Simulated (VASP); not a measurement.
# TiAl3 (Pmm2) in VASP: elastic constants with PBEsol

Aim: the elastic constants of TiAl3 with PBEsol.

Everything below comes from runs of VASP 6.6.1. Logs are shortened: lines on timing, memory, paths and dates and some standing lists are left out, and cuts for length are marked.

## (1) The cell of the first run

The structure is orthorhombic, space group Pmm2 (No. 25). The conventional cell has a = 2.840 Å, b = 4.681 Å, c = 4.901 Å, α = 90.00°, β = 90.00°, γ = 90.00°. Within 3.7 Å of Ti (site symmetry mm2) lie 10 Al at 2.83 to 2.85 Å and 2 Ti at 2.84 Å. Within 3.7 Å of Al (site symmetry mm2) lie 10 Al at 2.81 to 2.86 Å and 2 Ti at 2.85 Å. Al (site symmetry mm2) has 8 Al at 2.81 to 2.86 Å and 4 Ti at 2.85 Å within 3.7 Å. Al (site symmetry mm2) has 4 Ti at 2.83 to 2.84 Å and 8 Al at 2.84 to 2.86 Å within 3.7 Å.

## (2) Elastic constants, PBEsol

INCAR reads:

```
ALGO = Normal
EDIFF = 1E-8
ENCUT = 600
GGA = PS
IBRION = 6
ISIF = 3
ISMEAR = -1
LASPH = True
LCHARG = False
LREAL = False
LWAVE = False
NELM = 60
NFREE = 2
NSW = 1
POTIM = 0.015
PREC = Accurate
SIGMA = 0.05
```

KPOINTS reads:

```
k-points
0
Gamma
  8 6 6
```

POSCAR reads:

```
TiAl3
1.0
    2.8396770000      0.0000000000      0.0000000000
    0.0000000000      4.6812640000      0.0000000000
    0.0000000000      0.0000000000      4.9007420000
Ti Al
1 3
Direct
    0.0000000000      0.5000000000      0.1659160000
    0.0000000000      0.0000000000      0.8359000000
    0.5000000000      0.0000000000      0.3309120000
    0.5000000000      0.5000000000      0.6672710000
```

Potentials or basis: VASP PAW PBE potentials, release 64 (Ti_sv, Al).

The run is started by

```sh
cat potpaw_PBE.64/Ti_sv/POTCAR potpaw_PBE.64/Al/POTCAR > POTCAR
mpirun -np 1 vasp_std > vasp.out
```

OUTCAR:

```text
EDIFF = 1E-8
   ENCUT = 600
   GGA = PS
   IBRION = 6
   ISIF = 3
   ISMEAR = -1
   LASPH = True
   LREAL = False
   NELM = 60
   NFREE = 2
   NSW = 1
   POTIM = 0.015
   PREC = Accurate

 ion  position               nearest neighbor table
   1  0.000  0.500  0.166-   4 2.83   4 2.83   4 2.84   4 2.84   2 2.85   2 2.85   3 2.85   3 2.85
                             3 2.85   3 2.85
   2  0.000  0.000  0.836-   3 2.81   3 2.81   1 2.85   1 2.85   3 2.85   3 2.85   4 2.86   4 2.86
                             4 2.86   4 2.86
   3  0.500  0.000  0.331-   2 2.81   2 2.81   2 2.85   2 2.85   1 2.85   1 2.85   1 2.85   1 2.85
                             4 2.86   4 2.86
   4  0.500  0.500  0.667-   1 2.83   1 2.83   1 2.84   1 2.84   2 2.86   2 2.86   2 2.86   2 2.86
                             3 2.86   3 2.86

  LATTYP: Found a simple orthorhombic cell.
 ALAT       =     2.8396770000
 B/A-ratio  =     1.6485198845
 C/A-ratio  =     1.7258096607

  Lattice vectors:

 A1 = (   2.8396770000,   0.0000000000,   0.0000000000)
 A2 = (   0.0000000000,   4.6812640000,   0.0000000000)
 A3 = (   0.0000000000,   0.0000000000,   4.9007420000)

Analysis of symmetry for initial positions (statically):
=====================================================================
 Subroutine PRICEL returns:
 Original cell was already a primitive cell.

 Routine SETGRP: Setting up the symmetry group for a
 simple orthorhombic supercell.

 Subroutine GETGRP returns: Found  4 space group operations
 (whereof  4 operations were pure point group operations)
 out of a pool of  8 trial point group operations.

The static configuration has the point symmetry C_2v.

Analysis of symmetry for dynamics (positions and initial velocities):
=====================================================================
 Subroutine PRICEL returns:
 Original cell was already a primitive cell.

 Routine SETGRP: Setting up the symmetry group for a
 simple orthorhombic supercell.

 Subroutine GETGRP returns: Found  4 space group operations
 (whereof  4 operations were pure point group operations)
 out of a pool of  8 trial point group operations.

The dynamic configuration has the point symmetry C_2v.

 Subroutine INISYM returns: Found  4 space group operations
 (whereof  4 operations are pure point group operations),
 and found     1 'primitive' translations

----------------------------------------------------------------------------------------

                                     Primitive cell

  volume of cell :      65.1469

  direct lattice vectors                    reciprocal lattice vectors
     2.839677000  0.000000000  0.000000000     0.352152727  0.000000000  0.000000000
     0.000000000  4.681264000  0.000000000     0.000000000  0.213617519  0.000000000
     0.000000000  0.000000000  4.900742000     0.000000000  0.000000000  0.204050734

  length of vectors
     2.839677000  4.681264000  4.900742000     0.352152727  0.213617519  0.204050734

  position of ions in fractional coordinates (direct lattice)
     0.000000000  0.500000000  0.165916000
     0.000000000  0.000000000  0.835900000
     0.500000000  0.000000000  0.330912000
     0.500000000  0.500000000  0.667271000

  ion indices of the primitive-cell ions
   primitive index   ion index
                 1           1
[... 129 lines left out ...]
  Direction    XX          YY          ZZ          XY          YZ          ZX
  --------------------------------------------------------------------------------------
  -------------------------------------------------------------------------------------
  Total       -1.1771104     -0.7824837     -0.8437886      0.0000000      0.0000000      0.0000000
  in kB      -28.9490189    -19.2438500    -20.7515389      0.0000000      0.0000000      0.0000000
  external PRESSURE =     -22.9814693 kB  Pullay stress =       0.0000000 kB
[... 95 lines left out ...]
  FREE ENERGIE OF THE ION-ELECTRON SYSTEM (eV)
  ---------------------------------------------------
  free  energy   TOTEN  =       -21.5756437976 eV

  energy  without entropy=      -21.5484563942  energy(sigma->0) =      -21.56205010

[... ionic steps 4 to 34 ...]

--------------------------------------- Ionic step       35  -------------------------------------------

 number of electron      20.9999997 magnetization

------------------------ aborting loop because EDIFF is reached ----------------------------------------
[... 71 lines left out ...]
--------------------------------------- Ionic step       37  -------------------------------------------

 number of electron      20.9999997 magnetization

 Free energy of the ion-electron system (eV)
  ---------------------------------------------------
  ext. energy  EPLUGINS =         0.00000000
  ---------------------------------------------------
  free energy    TOTEN  =       -21.56403565 eV

  energy without entropy =      -21.53671170  energy(sigma->0) =      -21.55037367

 E-fermi :   7.9528     XC(G=0): -10.7132

 val. band max:        7.9394323444   @ k =   0.2500   0.5000   0.1667
 cond. band min:       7.9532485973   @ k =   0.0000   0.5000   0.5000
 fundamental gap:      0.0138162528
 Fermi energy:         7.9528427562

 k-point     1 :       0.0000    0.0000    0.0000
  band No.  band energies     occupation
      1     -48.3053      2.00000
      2     -24.7344      2.00000
      3     -24.7257      2.00000
      4     -24.3701      2.00000
      5      -2.1320      2.00000
      6       2.9226      2.00000
      7       4.1656      2.00000
      8       4.5087      2.00000
      9       5.3506      2.00000
     10       7.2080      2.00000
     11       7.6046      1.99811
     12      10.3092      0.00000
     13      10.3737      0.00000
     14      10.6938      0.00000
[... 377 lines left out ...]
      1     -48.2589      2.00000
      2     -24.7510      2.00000
      3     -24.6891      2.00000
      4     -24.6798      2.00000
      5       0.5843      2.00000
      6       4.1921      2.00000
      7       4.8611      2.00000
      8       6.0482      2.00000
      9       6.1477      2.00000
     10       7.5317      1.99956
     11       7.8597      1.73121
     12       8.9586      0.00000
     13       9.4210      0.00000
     14      10.0077      0.00000

 [... further k-points ...]
[... 5 lines left out ...]
  --------------------------------------------------------------------------------------
  -------------------------------------------------------------------------------------
  Total       -1.2173272     -0.7769521     -0.8232535      0.0000000      0.0000000      0.0000000
  in kB      -29.9380821    -19.1078099    -20.2465140      0.0000000      0.0000000      0.0000000
  external PRESSURE =     -23.0974687 kB  Pullay stress =       0.0000000 kB
[... 19 lines left out ...]
  FREE ENERGIE OF THE ION-ELECTRON SYSTEM (eV)
  ---------------------------------------------------
  free  energy   TOTEN  =       -21.5640356486 eV

  energy  without entropy=      -21.5367117008  energy(sigma->0) =      -21.55037367

 INTERNAL STRAIN TENSORS FROM STRAINED CELLS
 ============================================

 INTERNAL STRAIN TENSOR FOR ION    1 for displacements in x,y,z  (eV/Angst):
          X           Y           Z          XY          YZ          ZX
  --------------------------------------------------------------------------------
  x     0.00000     0.00000     0.00000     0.00000     0.00000     2.22429
  y     0.00000     0.00000     0.00000     0.00000    -1.16017     0.00000
  z     0.50092    -0.49525    -1.26467    -0.00031    -0.00015     0.00023

 INTERNAL STRAIN TENSORS FROM DISPLACED ATOMS
 ============================================

 INTERNAL STRAIN TENSOR FOR ION    1 for displacements in x,y,z  (eV/Angst):
          X           Y           Z          XY          YZ          ZX
  --------------------------------------------------------------------------------
  x     0.00000     0.00000     0.00000     0.00000     0.00000     2.21093
  y     0.00000     0.00000     0.00000     0.00000    -1.18373     0.00000
  z     0.57642    -0.55907    -1.28237     0.00000     0.00000     0.00000

 INTERNAL STRAIN TENSOR FOR ION    4 for displacements in x,y,z  (eV/Angst):
          X           Y           Z          XY          YZ          ZX
  --------------------------------------------------------------------------------
  x     0.00000     0.00000     0.00000     0.00000     0.00000     0.27892
  y     0.00000     0.00000     0.00000     0.00000     0.58094     0.00000
  z     2.80358    -0.33562    -1.11441     0.00000     0.00000     0.00000

 Eigenvectors and eigenvalues of the dynamical matrix
 ----------------------------------------------------

   1 f  =    9.742097 THz    61.211403 2PiTHz  324.961392 cm-1    40.290059 meV
             X         Y         Z           dx          dy          dz
      0.000000  2.340632  0.813112     0.000000    0.423992    0.000000
      0.000000  0.000000  4.096530     0.000000   -0.478993   -0.000000
      1.419839  0.000000  1.621714     0.000000   -0.584808    0.000000
      1.419839  2.340632  3.270123    -0.000000    0.498795   -0.000000
[... 71 lines left out ...]
  12 f/i=    0.002624 THz     0.016484 2PiTHz    0.087511 cm-1     0.010850 meV
             X         Y         Z           dx          dy          dz
      0.000000  2.340632  0.813112     0.000000    0.610009   -0.000000
      0.000000  0.000000  4.096530     0.000000    0.457461   -0.000000
      1.419839  0.000000  1.621714     0.000000    0.457657   -0.000000
      1.419839  2.340632  3.270123     0.000000    0.457349   -0.000000

--------------------------------------------------------------------------------------------------------

 ELASTIC MODULI CONTR FROM IONIC RELAXATION (kBar)
 Direction    XX          YY          ZZ          XY          YZ          ZX
 --------------------------------------------------------------------------------
 XX         -89.1795     24.6945     59.5422      0.0000      0.0000      0.0000
 YY          24.6945    -12.2596    -19.7915      0.0000     -0.0000     -0.0000
 ZZ          59.5422    -19.7915    -43.4384      0.0000      0.0000     -0.0000
 XY           0.0000      0.0000      0.0000      0.0000      0.0000      0.0000
 YZ           0.0000     -0.0000      0.0000      0.0000     -9.1120      0.0000
 ZX           0.0000     -0.0000     -0.0000      0.0000      0.0000   -101.9690
 --------------------------------------------------------------------------------

 TOTAL ELASTIC MODULI (kBar)
 Direction    XX          YY          ZZ          XY          YZ          ZX
 --------------------------------------------------------------------------------
 XX        1389.2863    846.1256    713.1258      0.0000      0.0000      0.0000
 YY         846.1256   1483.3646    446.4437      0.0000     -0.0000     -0.0000
 ZZ         713.1258    446.4437   1836.3913      0.0000      0.0000     -0.0000
 XY           0.0000      0.0000      0.0000    684.7435      0.0000      0.0000
 YZ           0.0000     -0.0000      0.0000      0.0000    618.8309      0.0000
 ZX           0.0000     -0.0000     -0.0000      0.0000      0.0000    617.4616
 --------------------------------------------------------------------------------
```

Run time: 26 min. Hardware: 1 thread of Oxide Virtual Turin-like, shared host; peak memory 0.43 GiB.

Results:

| Property | Result |
| --- | --- |
| Voigt bulk modulus | 95 GPa |
| Highest phonon frequency at Γ | 325 cm⁻¹ |

Phonon frequencies in cm⁻¹ (negative: imaginary):
| q point | frequencies |
| --- | --- |
| (0.000, 0.000, 0.000) | 0 0 0 129 159 176 197 247 257 300 320 325 |

Elastic tensor in Voigt notation (GPa, in the Cartesian axes of the cell as first typed):
```
136  82  69   0   0   0
 82 146  43   0   0   0
 69  43 182   0   0   0
  0   0   0  62   0   0
  0   0   0   0  62   0
  0   0   0   0   0  68
```

Clamped-ion elastic tensor (GPa):
```
145  80  63   0   0   0
 80 148  45   0   0   0
 63  45 186   0   0   0
  0   0   0  63   0   0
  0   0   0   0  72   0
  0   0   0   0   0  68
```

On the elastic constants: the pressures along x, y and z are −2.9, −1.9 and −2.1 GPa, from OUTCAR's first "in kB" line. By the convention of its IBRION = 6 tables, VASP leaves the pressure out of the nine constants of the upper-left block (C11, C12, …, C33). The slopes of stress against strain, which give the moduli and decide stability, include it. So each of those nine had the mean of the pressures along its two axes added, and the others, such as C44, are unchanged. For a stress that isn't hydrostatic this is approximate, and the constants may still be off by about 0.97 GPa. That makes C11 136 GPa in place of 139, and the Voigt bulk modulus 95 GPa in place of 97. The table in the OUTCAR excerpt is as VASP printed it.

Caveat: the cell is under stress, which shifts elastic constants; the PAW data sets were made with another functional, which shifts forces and pressure a little.
